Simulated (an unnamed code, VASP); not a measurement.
**One calculation of Se, two programs**

```
Se
1.0
     4.36620    0.00000    0.00000
    -2.18310    3.78124    0.00000
     0.00000    0.00000    4.95360
Se
3
Direct
  0.22540 0.00000 0.33333
  0.00000 0.22540 0.66667
  0.77460 0.77460 0.00000
```

Alike in both runs: task relaxation of cell and atoms; functional RPBE; k mesh 5 × 5 × 4; occupations fermi-dirac, width 0.05 eV; no spin polarisation.

|  | VASP | unnamed code |
| --- | --- | --- |
| version | VASP 6.6.1 | unnamed code |
| potentials or method | VASP PAW PBE potentials, release 64 (Se) | plane waves (420 eV) with PAW, scalar-relativistic |
| plane-wave cutoff (eV) | 600 | 420 |
| valence electrons in the cell | 18 | 48 |

VASP gave:

* relaxed volume (Å³/atom): 52.82
* relaxed length of the cell vector where the two differ most in proportion (Å): 6.051

Problem. What did the unnamed code give for the same quantities?

Solution. Relaxed volume (Å³/atom): 54.20; relaxed length of the cell vector where the two differ most in proportion (Å): 6.128.

VASP's potentials were made for PBE, not for RPBE. VASP's potentials hold 18 valence electrons a cell and the unnamed code's 48, so a difference there can come from the potentials and not from the codes.

Noted on VASP's run: the volume moved by over 15 %.
